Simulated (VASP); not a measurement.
Here is a VASP 6.6.1 calculation.

Contents of POSCAR:

```
CdGeAs2
1.0
   -2.9888745628      2.9888745628      5.6642966801
    2.9888745628     -2.9888745628      5.6642966801
    2.9888745628      2.9888745628     -5.6642966801
Cd As Ge
2 4 2
Direct
    0.5000000000      0.5000000000      0.0000000000
    0.2500000000      0.7500000000      0.5000000000
    0.0962175700      0.1250000000      0.4712175700
    0.3750000000      0.9037824300      0.0287824300
    0.6537824300      0.6250000000      0.5287824300
    0.8750000000      0.3462175700      0.9712175700
    0.7500000000      0.2500000000      0.5000000000
    0.0000000000      0.0000000000      0.0000000000
```

The input INCAR.step1:

```
  PREC = Accurate
  ENCUT = 520
  ISMEAR = -1
  SIGMA = 0.05
  LREAL = False
  LASPH = True
  NELM = 60
  NBANDS = 46
  GGA = PE
  ALGO = Normal
  EDIFF = 1E-4
  LWAVE = True
  LCHARG = False
```

INCAR.step2

```
  PREC = Accurate
  ENCUT = 520
  EDIFF = 1E-6
  ISMEAR = -1
  SIGMA = 0.05
  LREAL = False
  LASPH = True
  NELM = 60
  ALGO = Normal
  ISIF = 2
  LWAVE = False
  LCHARG = False
  METAGGA = R2SCAN
  LMIXTAU = True
  NBANDS = 46
  ISTART = 1
```

KPOINTS

```
Automatic mesh
0
Gamma
  6 6 6
```

Potentials or basis: VASP PAW PBE potentials, release 64 (Cd, As, Ge_d).

The run is started by

```bash
$ cat potpaw_PBE.64/Cd/POTCAR potpaw_PBE.64/As/POTCAR potpaw_PBE.64/Ge_d/POTCAR > POTCAR
$ cp INCAR.step1 INCAR
$ mpirun -np 1 vasp_std > vasp.out
$ cp INCAR.step2 INCAR
$ mpirun -np 1 vasp_std > vasp.out
```

What does it give for the band gap on the k mesh?

0.08 eV.

What does it give for the largest force?

0.004 eV/Å.

What does it give for the pressure?

0.1 GPa.

Forces on the atoms (eV/Å):
```
Cd   0.000  0.000  0.000
Cd   0.000  0.000  0.000
As   0.000  0.004  0.000
As  -0.004  0.000  0.000
As   0.000 -0.004  0.000
As   0.004  0.000  0.000
Ge   0.000  0.000  0.000
Ge   0.000  0.000  0.000
```

Caveat: semilocal functionals underestimate gaps, and a narrow one can read as zero; the PAW data sets were made with another functional, which shifts forces and pressure a little.

The r2SCAN single point behind this (8 atoms in its input) took 14 min (wall time) on one MPI rank of Intel Xeon Platinum 8488C (Sapphire Rapids). The host was shared, so the time is rough.
